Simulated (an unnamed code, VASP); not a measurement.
**PtSe2 in VASP and in the unnamed code**

```
Pt Se
1.0
     2.69247   -3.78234    0.00000
     2.69247    3.78234    0.00000
     0.00000    0.00000    3.67974
Pt Se
1 2
Direct
  0.00000 0.00000 0.42064
  0.50000 0.00000 0.65767
  0.00000 0.50000 0.65767
```

Alike in both runs: task relaxation of cell and atoms; functional PBE; k mesh 4 × 4 × 6; occupations gaussian, width 0.1 eV; no spin polarisation.

```csv
,VASP,unnamed code
version,VASP 6.6.1,unnamed code
potentials or method,"VASP PAW PBE potentials, release 64 (Pt, Se)","scalar-relativistic, plane waves, PAW"
plane-wave cutoff (eV),600,420
valence electrons in the cell,22,50
```

|  | VASP | unnamed code | unnamed code less VASP |
| --- | --- | --- | --- |
| gap on the k mesh at the Fermi level, each at its own relaxed structure (eV) | none | none | - |
| relaxed volume (Å³/atom) | 25.02 | 24.78 | -0.236 |
| relaxed length of the cell vector where the two differ most in proportion (Å) | 3.744 | 3.709 | -0.0346 |

A gap of «none» marks a metal or a gap that the smearing closes. VASP's potentials hold 22 valence electrons a cell and the unnamed code's 50, so a difference there can come from the potentials and not from the codes.

Neither program's run includes spin-orbit coupling.

Time and hardware:

- unnamed code: 37 s of wall time on 1 thread of an Arm Neoverse V1, started by `dft run input.yaml --threads 1 --pin off --max-ram 2560MiB --backend cpu --events-out ev --progress --plain --runs-dir out`.

Each time is that of a single run on a host shared with other jobs, which can slow it. The unnamed code's time covers its whole relaxation, of 5 steps. The unnamed code was a development build. These times show the scale of the cost.
